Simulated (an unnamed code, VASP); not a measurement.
**ZrO2: VASP beside the unnamed code**

```
Zr O
1.0
     7.66609    0.00000    0.00000
     0.00000    6.89558    0.00000
     0.00000    0.00000   10.85168
Zr O
16 32
Direct
  0.83043 0.12500 0.07198
  0.83043 0.12500 0.57198
  0.83043 0.62500 0.07198
  0.83043 0.62500 0.57198
  0.33043 0.12500 0.17802
  0.33043 0.12500 0.67802
  0.33043 0.62500 0.17802
  0.33043 0.62500 0.67802
  0.66957 0.37500 0.32198
  0.66957 0.37500 0.82198
  0.66957 0.87500 0.32198
  0.66957 0.87500 0.82198
  0.16957 0.37500 0.42802
  0.16957 0.37500 0.92802
  0.16957 0.87500 0.42802
  0.16957 0.87500 0.92802
  0.10998 0.12500 0.05422
  0.10998 0.12500 0.55422
  0.10998 0.62500 0.05422
  0.10998 0.62500 0.55422
  0.35664 0.37500 0.06548
  0.35664 0.37500 0.56547
  0.35664 0.87500 0.06548
  0.35664 0.87500 0.56547
  0.85664 0.37500 0.18452
  0.85664 0.37500 0.68453
  0.85664 0.87500 0.18452
  0.85664 0.87500 0.68453
  0.60998 0.12500 0.19578
  0.60998 0.12500 0.69578
  0.60998 0.62500 0.19578
  0.60998 0.62500 0.69578
  0.39002 0.37500 0.30422
  0.39002 0.37500 0.80422
  0.39002 0.87500 0.30422
  0.39002 0.87500 0.80422
  0.14336 0.12500 0.31548
  0.14336 0.12500 0.81547
  0.14336 0.62500 0.31548
  0.14336 0.62500 0.81547
  0.64336 0.12500 0.43452
  0.64336 0.12500 0.93453
  0.64336 0.62500 0.43452
  0.64336 0.62500 0.93453
  0.89002 0.37500 0.44578
  0.89002 0.37500 0.94578
  0.89002 0.87500 0.44578
  0.89002 0.87500 0.94578
```

Alike in both runs: task single point; functional PBE; k mesh 2 × 2 × 1; occupations gaussian, width 0.05 eV; no spin polarisation.

|  | VASP | unnamed code |
| --- | --- | --- |
| version | VASP 6.6.1 | unnamed code |
| potentials or method | VASP PAW PBE potentials, release 64 (Zr_sv, O) | scalar-relativistic, plane waves, PAW |
| plane-wave cutoff (eV) | 600 | 420 |
| valence electrons in the cell | 384 | 384 |

The unnamed code gave:

```
gap on the k mesh at the Fermi level (eV) : 4.23
rms of the force components (eV/Å)        : 0.031
```

Task: Estimate VASP's values.

Result: gap on the k mesh at the Fermi level (eV): 4.23; rms of the force components (eV/Å): 0.032.

Atom by atom the forces differ by 0.007 eV/Å (rms over components).

The k mesh is coarse, so the values compare programs but aren't converged.

Cost of the runs:

- unnamed code: 8.2 s of wall time on 4 threads of an Intel Xeon Platinum 8259CL (Skylake/Cascade Lake), started by `dft run input.yaml --threads 4 --pin off --max-ram 10240MiB --backend cpu --events-out ev --progress --plain --runs-dir out`.

Each run was timed once on a host shared with other jobs, which can slow it. A run may also have computed things that aren't shown. The unnamed code was a development build.
